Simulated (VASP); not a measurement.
# La2SnO5 (P6/mmm) in VASP: a series of runs

Runs on La2SnO5. Level: PBE. Tasks: single point.

Program: VASP 6.6.1. These are calculated values, not measurements. Logs are shortened: lines on timing, memory, paths and dates and some standing lists are left out, and cuts for length are marked.

### 1 The cell of the first run

Symmetry: P6/mmm, No. 191, hexagonal system. Conventional cell: a = 4.268 Å, b = 4.268 Å, c = 10.236 Å, α = 90.00°, β = 90.00°, γ = 120.00°. La (site symmetry 6mm) has 1 O at 1.88 Å within 2.5 Å. Sn (site symmetry 6/mmm) has 6 O at 2.46 Å and 2 La at 3.24 Å within 3.3 Å. Within 3.3 Å of O (site symmetry -6m2) lie 3 Sn at 2.46 Å and 3 O at 2.46 Å. O (site symmetry 6/mmm) has 2 La at 1.88 Å and 6 O at 2.46 Å within 2.5 Å. O (site symmetry -6m2) has 6 O at 2.46 Å and 6 La at 3.10 Å within 3.3 Å.

The cell was generated, and may not be a known phase.

### 2 Single point, PBE

File INCAR:

```
SYSTEM = La2SnO5
PREC     = Accurate       ! precision mode
ENCUT    = 600            ! plane-wave cutoff, eV
EDIFF    = 1E-6           ! SCF threshold, eV
ISMEAR   = 0              ! smearing method
SIGMA    = 0.15           ! smearing width, eV
LREAL    = .False.        ! projectors in reciprocal space
LASPH    = .True.         ! aspherical terms in the spheres
NELM     = 200            ! most SCF steps
ALGO     = Normal         ! electronic algorithm
ISIF     = 2              ! what is computed and relaxed
LWAVE    = .False.        ! write WAVECAR
LCHARG   = .False.        ! write CHGCAR
GGA      = PE             ! functional
NBANDS   = 43             ! bands
GGA_COMPAT= .False.      
LMAXMIX  = 6              ! l up to which the mixer works
```

File KPOINTS:

```
regular mesh
0
Gamma
  3 3 2
  0 0 0
```

File POSCAR:

```
La2SnO5
1.0
    4.2683118978     -0.0000000028      0.0000000000
   -2.1341559464      3.6964665362      0.0000000000
    0.0000000000      0.0000000000     10.2361267195
La Sn O
2 1 5
Direct
    0.0000000000      0.0000000000      0.1833879756
    0.0000000000      0.0000000000      0.8166120244
    0.0000000000      0.0000000000      0.5000000000
    0.3333333333      0.6666666667      0.5000000000
    0.6666666667      0.3333333333      0.5000000000
    0.0000000000      0.0000000000      0.0000000000
    0.3333333333      0.6666666667      0.0000000000
    0.6666666667      0.3333333333      0.0000000000
```

Potentials or basis: VASP PAW PBE potentials, release 64 (La, Sn_d, O).

The run is started by

```
cat potpaw_PBE.64/La/POTCAR potpaw_PBE.64/Sn_d/POTCAR potpaw_PBE.64/O/POTCAR > POTCAR
mpirun -np 1 vasp_std > vasp.out
```

OUTCAR:

```text
SYSTEM = La2SnO5
   PREC = Accurate
   ENCUT = 600
   EDIFF = 1E-6
   ISMEAR = 0
   LREAL = .False.
   LASPH = .True.
   NELM = 200
   ISIF = 2
   GGA = PE

 ion  position               nearest neighbor table
   1  0.000  0.000  0.183-   6 1.88   3 3.24
   2  0.000  0.000  0.817-   6 1.88   3 3.24
   3  0.000  0.000  0.500-   4 2.46   5 2.46   4 2.46   5 2.46   5 2.46   4 2.46   1 3.24   2 3.24

   4  0.333  0.667  0.500-   3 2.46   3 2.46   3 2.46
   5  0.667  0.333  0.500-   3 2.46   3 2.46   3 2.46
   6  0.000  0.000  0.000-   1 1.88   2 1.88
   7  0.333  0.667  0.000-
   8  0.667  0.333  0.000-

  LATTYP: Found a hexagonal cell.
 ALAT       =     4.2683118978
 C/A-ratio  =     2.3981674640

  Lattice vectors:

 A1 = (   4.2683118978,  -0.0000000028,   0.0000000000)
 A2 = (  -2.1341559464,   3.6964665362,   0.0000000000)
 A3 = (   0.0000000000,   0.0000000000,  10.2361267195)

Analysis of symmetry for initial positions (statically):
=====================================================================
 Subroutine PRICEL returns:
 Original cell was already a primitive cell.

 Routine SETGRP: Setting up the symmetry group for a
 hexagonal supercell.

 Subroutine GETGRP returns: Found 24 space group operations
 (whereof 24 operations were pure point group operations)
 out of a pool of 24 trial point group operations.

The static configuration has the point symmetry D_6h.

Analysis of symmetry for dynamics (positions and initial velocities):
=====================================================================
 Subroutine PRICEL returns:
 Original cell was already a primitive cell.

 Routine SETGRP: Setting up the symmetry group for a
 hexagonal supercell.

 Subroutine GETGRP returns: Found 24 space group operations
 (whereof 24 operations were pure point group operations)
 out of a pool of 24 trial point group operations.

The dynamic configuration has the point symmetry D_6h.

 Subroutine INISYM returns: Found 24 space group operations
 (whereof 24 operations are pure point group operations),
 and found     1 'primitive' translations

----------------------------------------------------------------------------------------

                                     Primitive cell

  volume of cell :     161.5023

  direct lattice vectors                    reciprocal lattice vectors
     4.268311898 -0.000000003  0.000000000     0.234284660  0.135264311  0.000000000
    -2.134155946  3.696466536  0.000000000     0.000000000  0.270528623  0.000000000
     0.000000000  0.000000000 10.236126719     0.000000000  0.000000000  0.097693202

  length of vectors
     4.268311898  4.268311898 10.236126719     0.270528623  0.270528623  0.097693202

  position of ions in fractional coordinates (direct lattice)
     0.000000000  0.000000000  0.183387976
     0.000000000  0.000000000  0.816612024
     0.000000000  0.000000000  0.500000000
     0.333333333  0.666666667  0.500000000
     0.666666667  0.333333333  0.500000000
     0.000000000  0.000000000  0.000000000
     0.333333333  0.666666667  0.000000000
     0.666666667  0.333333333  0.000000000

  ion indices of the primitive-cell ions
   primitive index   ion index
                 1           1
                 2           2
                 3           3
                 4           4
                 5           5
                 6           6
                 7           7
                 8           8

----------------------------------------------------------------------------------------

 KPOINTS: regular mesh

Automatic generation of k-mesh.
 Grid dimensions read from file:
 generate k-points for:    3    3    2

 Generating k-lattice:

  Cartesian coordinates                     Fractional coordinates (reciprocal lattice)
     0.078094887  0.045088104  0.000000000     0.333333333  0.000000000  0.000000000
     0.000000000  0.090176208  0.000000000     0.000000000  0.333333333  0.000000000
     0.000000000  0.000000000  0.048846601     0.000000000  0.000000000  0.500000000

  Length of vectors
     0.090176208  0.090176208  0.048846601

  Shift w.r.t. Gamma in fractional coordinates (k-lattice)
     0.000000000  0.000000000  0.000000000

 Subroutine IBZKPT returns following result:
 ===========================================

 Found      6 irreducible k-points:

 Following reciprocal coordinates:
            Coordinates               Weight
  0.000000  0.000000  0.000000      1.000000
  0.333333  0.000000  0.000000      6.000000
  0.333333  0.333333  0.000000      2.000000
  0.000000  0.000000  0.500000      1.000000
  0.333333  0.000000  0.500000      6.000000
  0.333333  0.333333  0.500000      2.000000
   k-points           NKPTS =      6   k-points in BZ     NKDIM =      6   number of bands    NBANDS=     43
   number of dos      NEDOS =    301   number of ions     NIONS =      8
   total plane-waves  NPLWV = 108864
   dimension x,y,z NGX =    36 NGY =   36 NGZ =   84
   dimension x,y,z NGXF=    72 NGYF=   72 NGZF=  168
   ions per type =               2   1   5
   NGX,Y,Z   is equivalent  to a cutoff of  14.02, 14.02, 13.64 a.u.
   NGXF,Y,Z  is equivalent  to a cutoff of  28.04, 28.04, 27.29 a.u.
 SYSTEM =  La2SnO5
   PREC   = accura    normal or accurate (medium, high low for compatibility)
   ISTART =      0    job   : 0-new  1-cont  2-samecut
   ICHARG =      2    charge: 1-file 2-atom 10-const
   ISPIN  =      1    spin polarized calculation?
   LNONCOLLINEAR =      F non collinear calculations
   LSORBIT =      F    spin-orbit coupling
   LASPH  =      T    aspherical Exc in radial PAW
   ENCUT  =  600.0 eV  44.10 Ry    6.64 a.u.   8.52  8.52 20.44*2*pi/ulx,y,z
   NELM   =    200;   NELMIN=  2; NELMDL= -5     # of ELM steps
   EDIFF  = 0.1E-05   stopping-criterion for ELM
   LREAL  =      F    real-space projection
   EDIFFG = 0.1E-04   stopping-criterion for IOM
   NSW    =      0    number of steps for IOM
   IBRION =     -1    ionic relax: 0-MD 1-quasi-New 2-CG
   NFREE  =      0    steps in history (QN), initial steepest desc. (CG)
   ISIF   =      2    stress and relaxation
   ISYM   =      2    0-nonsym 1-usesym 2-fastsym
   POTIM  = 0.5000    time-step for ionic-motion
   TEBEG  =    0.0;   TEEND  =   0.0 temperature during run
   PSTRESS=    0.0 pullay stress
   NELECT =      66.0000    total number of electrons
   NUPDOWN=      -1.0000    fix difference up-down
   EMIN   =  10.00;   EMAX   =-10.00  energy-range for DOS
   EFERMI =   0.00;   METHOD = LEGACY
   ISMEAR =     0;   SIGMA  =   0.15  broadening in eV -4-tet -1-fermi 0-gaus
   EFERMI_NEDOS =   21; number of points for ismear=-14 and -15
   IALGO  =     38    algorithm
   IMIX   =      4    mixing-type and parameters
     AMIX     =   0.40;   BMIX     =  1.00
     AMIX_MAG =   1.60;   BMIX_MAG =  1.00
  volume/ion in A,a.u.               =      20.19       136.23
  Fermi-wavevector in a.u.,A,eV,Ry     =   1.214870  2.295772 20.080976  1.475910
  Thomas-Fermi vector in A             =   2.350276
   LORBIT       =      0    0 simple, 1 ext, 2 COOP (PROOUT), +10 PAW based schemes
   GGA     = PE    functional components
   LHFCALC =     F    Hartree Fock is set to
   AEXX    =    0.0000 exact exchange contribution
   IVDW    =     0    specifies the selected vdW correction
   LEPSILON=     F    determine dielectric tensor
   LRPA    =     F    only Hartree local field effects (RPA)
 non-spin polarized calculation
 Gauss-broadening in eV      SIGMA  =   0.15
  energy-cutoff  :      600.00
  volume of cell :      161.50
 maximum number of plane-waves:      5447
 NGX is ok and might be reduce to    36

 number of electron      66.0000000 magnetization

 Free energy of the ion-electron system (eV)
  ---------------------------------------------------
  ext. energy  EPLUGINS =         0.00000000
  ---------------------------------------------------
  free energy    TOTEN  =       -42.31250236 eV

  energy without entropy =      -42.19220209  energy(sigma->0) =      -42.25235222

 E-fermi :   5.3685     XC(G=0):  -9.2593

 val. band max:        5.3663850554   @ k =   0.3333   0.0000   0.0000
 cond. band min:       5.4284461898   @ k =   0.3333   0.0000   0.0000
 fundamental gap:      0.0620611344
 Fermi energy:         5.3685170377

 k-point     1 :       0.0000    0.0000    0.0000
  band No.  band energies     occupation
      1     -28.0476      2.00000
      2     -27.8927      2.00000
      3     -16.9033      2.00000
      4     -16.0597      2.00000
      5     -15.9115      2.00000
      6     -15.9115      2.00000
[... 35 lines left out ...]
     42       7.0429      0.00000
     43       7.2401      0.00000

 k-point     2 :       0.3333    0.0000    0.0000
  band No.  band energies     occupation
      1     -28.0275      2.00000
      2     -27.8740      2.00000
      3     -16.8353      2.00000
      4     -16.0180      2.00000
      5     -15.9166      2.00000
      6     -15.9125      2.00000
[... 35 lines left out ...]
     42       7.1695      0.00000
     43       7.3028      0.00000

 k-point     3 :       0.3333    0.3333    0.0000
  band No.  band energies     occupation
      1     -28.0175      2.00000
      2     -27.8646      2.00000
      3     -16.8013      2.00000
      4     -15.9961      2.00000
      5     -15.9161      2.00000
      6     -15.9161      2.00000
[... 35 lines left out ...]
     42       7.1733      0.00000
     43       7.2781      0.00000

 k-point     4 :       0.0000    0.0000    0.5000
  band No.  band energies     occupation
      1     -28.0473      2.00000
      2     -27.8931      2.00000
      3     -16.8867      2.00000
      4     -16.0838      2.00000
      5     -15.9115      2.00000
      6     -15.9115      2.00000
[... 35 lines left out ...]
     42       7.0520      0.00000
     43       7.2334      0.00000

 k-point     5 :       0.3333    0.0000    0.5000
  band No.  band energies     occupation
      1     -28.0272      2.00000
      2     -27.8743      2.00000
      3     -16.8169      2.00000
      4     -16.0454      2.00000
      5     -15.9166      2.00000
      6     -15.9125      2.00000
[... 35 lines left out ...]
     42       7.1922      0.00000
     43       7.2581      0.00000

 k-point     6 :       0.3333    0.3333    0.5000
  band No.  band energies     occupation
      1     -28.0172      2.00000
      2     -27.8649      2.00000
      3     -16.7819      2.00000
      4     -16.0255      2.00000
      5     -15.9161      2.00000
      6     -15.9161      2.00000
[... 35 lines left out ...]
     42       7.2464      0.00000
     43       7.2499      0.00000

------------------------ aborting loop because EDIFF is reached ----------------------------------------

  FORCE on cell =-STRESS in cart. coord.  units (eV):
  Direction    XX          YY          ZZ          XY          YZ          ZX
  --------------------------------------------------------------------------------------
  -------------------------------------------------------------------------------------
  Total       -0.1577392     -0.1577392      0.3206568     -0.0000000      0.0000000     -0.0000000
  in kB       -1.5648465     -1.5648465      3.1810645     -0.0000000      0.0000000     -0.0000000
  external PRESSURE =       0.0171238 kB  Pullay stress =       0.0000000 kB

 VOLUME and BASIS-vectors are now :
 -----------------------------------------------------------------------------
  energy-cutoff  :      600.00
  volume of cell :      161.50
      direct lattice vectors                 reciprocal lattice vectors
     4.268311898 -0.000000003  0.000000000     0.234284660  0.135264311  0.000000000
    -2.134155946  3.696466536  0.000000000     0.000000000  0.270528623  0.000000000
     0.000000000  0.000000000 10.236126719     0.000000000  0.000000000  0.097693202

 POSITION                                       TOTAL-FORCE (eV/Angst)
 -----------------------------------------------------------------------------------
      0.00000      0.00000      1.87718         0.000000      0.000000      0.052836
      0.00000      0.00000      8.35894         0.000000     -0.000000     -0.052836
      0.00000      0.00000      5.11806         0.000000     -0.000000      0.000000
      0.00000      2.46431      5.11806         0.000000      0.000000      0.000000
      2.13416      1.23216      5.11806         0.000000     -0.000000      0.000000
      0.00000      0.00000      0.00000         0.000000     -0.000000      0.000000
      0.00000      2.46431      0.00000         0.000000      0.000000      0.000000
      2.13416      1.23216      0.00000        -0.000000     -0.000000      0.000000
 -----------------------------------------------------------------------------------
    total drift:                                0.000000     -0.000000      0.000000

  FREE ENERGIE OF THE ION-ELECTRON SYSTEM (eV)
  ---------------------------------------------------
  free  energy   TOTEN  =       -42.3125023576 eV

  energy  without entropy=      -42.1922020878  energy(sigma->0) =      -42.25235222
```

Run time: 100 s. Hardware: 1 thread of Intel Xeon (Emerald Rapids), shared host; peak memory 0.35 GiB.

Results:

* Free energy: -42.3125 eV
* Pressure: 0.0 GPa
* Largest force: 0.053 eV/Å
* Band gap on the k mesh: zero (bands 33 and 34 overlap by 0.17 eV)

Forces on the atoms (eV/Å):
```
La   0.000  0.000  0.053
La   0.000  0.000 -0.053
Sn   0.000  0.000  0.000
O    0.000  0.000  0.000
O    0.000  0.000  0.000
O    0.000  0.000  0.000
O    0.000  0.000  0.000
O    0.000  0.000  0.000
```

Levels at points of the mesh, in eV from the Fermi level:
| k point | band 31 | band 32 | band 33 | band 34 | band 35 | band 36 |
| --- | --- | --- | --- | --- | --- | --- |
| (0.00, 0.00, 0.00) | -1.51 | -1.08 | -0.84 | 0.32 | 0.32 | 0.59 |
| (0.00, 0.00, 0.50) | -1.51 | -1.09 | -0.51 | 0.32 | 0.32 | 0.34 |

Caveat: the k points lie up to 0.57 Å⁻¹ apart; semilocal functionals underestimate gaps, and a narrow one can read as zero; spin-orbit coupling is left out, which moves the levels of the heavy elements.

### 3 Single point, PBE

This run uses another cell than the first one, of 28.08 Å³/atom.

File INCAR:

```
SYSTEM = La2SnO5
  PREC = Accurate
  ENCUT = 600
  EDIFF = 1E-6
  ISMEAR = 0
  SIGMA = 0.15
  LREAL = .FALSE.
  LASPH = .TRUE.
  NELM = 200
  ALGO = Normal
  ISIF = 2
  LWAVE = .FALSE.
  LCHARG = .TRUE.
  GGA = PE
  LELF = .TRUE.
  LVHAR = .TRUE.
  NBANDS = 43
  GGA_COMPAT = .FALSE.
  LMAXMIX = 6
```

File KPOINTS:

```
regular mesh
0
G
  2 2 3
  0 0 0
```

File POSCAR:

```
La2SnO5
1.0
    7.6687721959      0.0000000000      0.0000000000
   -3.8343860979      6.6413515375      0.0000000000
    0.0000000000      0.0000000000      4.4109492874
La Sn O
2 1 5
Direct
    0.3333333333      0.6666666667      0.5000000000
    0.6666666667      0.3333333333      0.5000000000
    0.0000000000      0.0000000000      0.0000000000
    0.3333333333      0.6666666667      0.0000000000
    0.6666666667      0.3333333333      0.0000000000
    0.5000000000      0.0000000000      0.5000000000
    0.0000000000      0.5000000000      0.5000000000
    0.5000000000      0.5000000000      0.5000000000
```

Potentials or basis: VASP PAW PBE potentials, release 64 (La, Sn_d, O).

The run is started by

```
cat potpaw_PBE.64/La/POTCAR potpaw_PBE.64/Sn_d/POTCAR potpaw_PBE.64/O/POTCAR > POTCAR
mpirun -np 1 vasp_std > vasp.out
```

Wall time 2.3 min (1 thread of Intel Xeon 8481C, shared host); peak memory 0.38 GiB.

It converged, with:

* Free energy: -48.3002 eV
* Pressure: 0.3 GPa
* Band gap on the k mesh: zero (bands 33 and 34 overlap by 0.55 eV)

Stress tensor (GPa, compression positive):
```
 0.56  0.00  0.00
 0.00  0.56  0.00
 0.00  0.00 -0.15
```

Levels at points of the mesh, in eV from the Fermi level:
| k point | band 29 | band 30 | band 31 | band 32 | band 33 | band 34 | band 35 | band 36 |
| --- | --- | --- | --- | --- | --- | --- | --- | --- |
| (0.00, 0.00, 0.00) | -0.76 | -0.63 | 0.04 | 0.04 | 0.45 | 0.70 | 0.77 | 0.77 |
| (0.50, 0.00, 0.00) | -0.73 | -0.58 | -0.57 | -0.06 | 0.18 | 0.51 | 0.56 | 0.60 |

Caveat: the k points lie up to 0.47 Å⁻¹ apart, too coarse for converged energies and pressures of a metal; spin-orbit coupling is left out, which moves the levels of the heavy elements.

The gap in the log of VASP goes by the Fermi energy; the results here count the filled bands.